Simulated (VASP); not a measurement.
Input of a VASP 6.6.1 run:

File INCAR:

```
  PREC = Accurate
  ENCUT = 400
  EDIFF = 1E-6
  ISMEAR = 1
  SIGMA = 0.1
  LREAL = False
  LASPH = True
  NELM = 120
  ALGO = Normal
  ISIF = 2
  LWAVE = False
  LCHARG = True
  LDIPOL = True
  IDIPOL = 3
  DIPOL = 0.5 0.5 0.674
  GGA = PE
  LELF = True
  LVHAR = True
  LVACPOTAV = True
  NBANDS = 30
  GGA_COMPAT = False
  NELMDL = -8
```

File KPOINTS:

```
Automatic mesh
0
Gamma
  16 16 1
```

File POSCAR:

```
Ta
1.0
    3.4158420864      0.0000000000      0.0000000000
    0.0000000000      3.4158420864      0.0000000000
    0.0000000000      0.0000000000     26.4483430239
Ta
4
Direct
    0.0000000000      0.0000000000      0.5886537382
    0.5000000000      0.5000000000      0.6424273856
    1.0000000000      0.0000000000      0.7059446859
    0.5000000000      0.5000000000      0.7575584295
```

Potentials or basis: VASP PAW PBE potentials, release 64 (Ta_pv).

Command:

```bash
$ cat potpaw_PBE.64/Ta_pv/POTCAR > POTCAR
$ mpirun -np 1 vasp_std > vasp.out
```

Problem. What does it give for the largest force?

Solution. 0.334 eV/Å.

Problem. What does it give for the band gap on the k mesh?

Solution. Zero (bands 22 and 23 overlap by 0.83 eV).

Forces in eV/Å, atoms in the order of the input:
```
Ta   0.000  0.000  0.267
Ta   0.000  0.000 -0.085
Ta   0.000  0.000 -0.334
Ta   0.000  0.000  0.151
```

Caveat: spin-orbit coupling is left out, which moves the levels of the heavy elements.

Time and hardware: the PBE single point behind this (4 atoms in its input) took 8.7 min (wall time) on one MPI rank of Intel Xeon 8481C. The host was shared with other jobs.
